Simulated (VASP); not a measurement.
Input of a VASP 6.6.1 run:

Contents of INCAR:

```
SYSTEM = CsCl
PREC = Accurate
ENCUT = 500
EDIFF = 1E-6
ISMEAR = 0
SIGMA = 0.01
LREAL = .False.
LASPH = .True.
NELM = 120
ALGO = Normal
ISIF = 2
LWAVE = .False.
LCHARG = .False.
GGA = PE
NBANDS = 15
GGA_COMPAT = .False.
```

Contents of KPOINTS:

```
Automatic mesh
0
Gamma
  6 6 6
  0 0 0
```

POSCAR

```
CsCl
1.0
    0.0000000000      3.9056403035      3.9056403035
    3.9056403035      0.0000000000      3.9056403035
    3.9056403035      3.9056403035      0.0000000000
Cs Cl
1 1
Direct
    0.0000000000      0.0000000000      0.0000000000
    0.2500000000      0.2500000000      0.2500000000
```

Potentials or basis: VASP PAW PBE potentials, release 64 (Cs_sv, Cl).

Command:

```bash
$ cat potpaw_PBE.64/Cs_sv/POTCAR potpaw_PBE.64/Cl/POTCAR > POTCAR
$ mpirun -np 1 vasp_std > vasp.out
```

**Question.** Predict the band gap on the k mesh.

**Answer.** 4.33 eV, indirect (least direct gap 4.56 eV).

**Question.** Predict the pressure.

**Answer.** 0.0 GPa.

Caveat: spin-orbit coupling is left out, which moves the levels of the heavy elements. A k mesh can miss the band edges.

Timing: the PBE single point behind this (2 atoms in its input) took 27 s of wall time on one MPI rank of Intel Xeon Platinum 8488C (Sapphire Rapids). The host was shared with other jobs.
